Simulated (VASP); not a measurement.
Write the native input for VASP 6.6.1 that does the following.

```yaml
Task: single point
Functional: PBE
Potentials_or_basis: VASP PAW PBE potentials, release 64 (In_d, Li_sv, Ru_pv)
Cutoff: 520 eV
k_mesh: 3 × 3 × 3
Occupations: methfessel-paxton, width 0.15 eV
Spin: no spin polarisation
Dipole_correction: no
Further_INCAR_settings: ALGO = Normal; EDIFF = 1e-07; NBANDS = 53
```

The structure of LiIn2Ru lies in POSCAR:

```
LiIn2Ru
1.0
    5.4634600000      0.7100790000      0.1553620000
   -0.4254310000      5.5649350000     -0.6272920000
   -0.1552140000     -0.0033200000      5.2189480000
In Li Ru
4 2 2
Direct
    0.6518645041      0.7732573303      0.7900833969
    0.4770004457      0.3006938705      0.6662180034
    0.0566526339      0.0073518671      0.7932253973
    0.7838802904      0.3908523477      0.1303742327
    0.3642688293      0.1084051721      0.2187899100
    1.0416219814      0.4653199842      0.5223980061
    0.3497163103      0.7046607951      0.4173884189
    0.8219927905      0.8929373870      0.3139567659
```

These files were run (other wordings do the same):

INCAR

```
SYSTEM = LiIn2Ru
ALGO = Normal
EDIFF = 1E-7
ENCUT = 520
GGA = PE
ISIF = 2
ISMEAR = 1
LASPH = .TRUE.
LCHARG = .FALSE.
LREAL = .FALSE.
LWAVE = .FALSE.
NBANDS = 53
NELM = 60
PREC = Accurate
SIGMA = 0.15
```

KPOINTS

```
k-points
0
G
  3 3 3
  0 0 0
```

Potentials or basis: VASP PAW PBE potentials, release 64 (In_d, Li_sv, Ru_pv).

The run is started by

```sh
$ cat potpaw_PBE.64/In_d/POTCAR potpaw_PBE.64/Li_sv/POTCAR potpaw_PBE.64/Ru_pv/POTCAR > POTCAR
$ mpirun -np 1 vasp_std > vasp.out
```

It gave:

The largest force is 1.466 eV/Å and the band gap on the k mesh is zero (bands 43 and 44 overlap by 0.14 eV).

Caveat: the k points lie up to 0.40 Å⁻¹ apart; spin-orbit coupling is left out, which moves the levels of the heavy elements.

Run time: 2.8 min on 1 thread of Intel(R) Xeon(R) Processor (Emerald Rapids), on a shared host, peak memory 0.3 GiB.
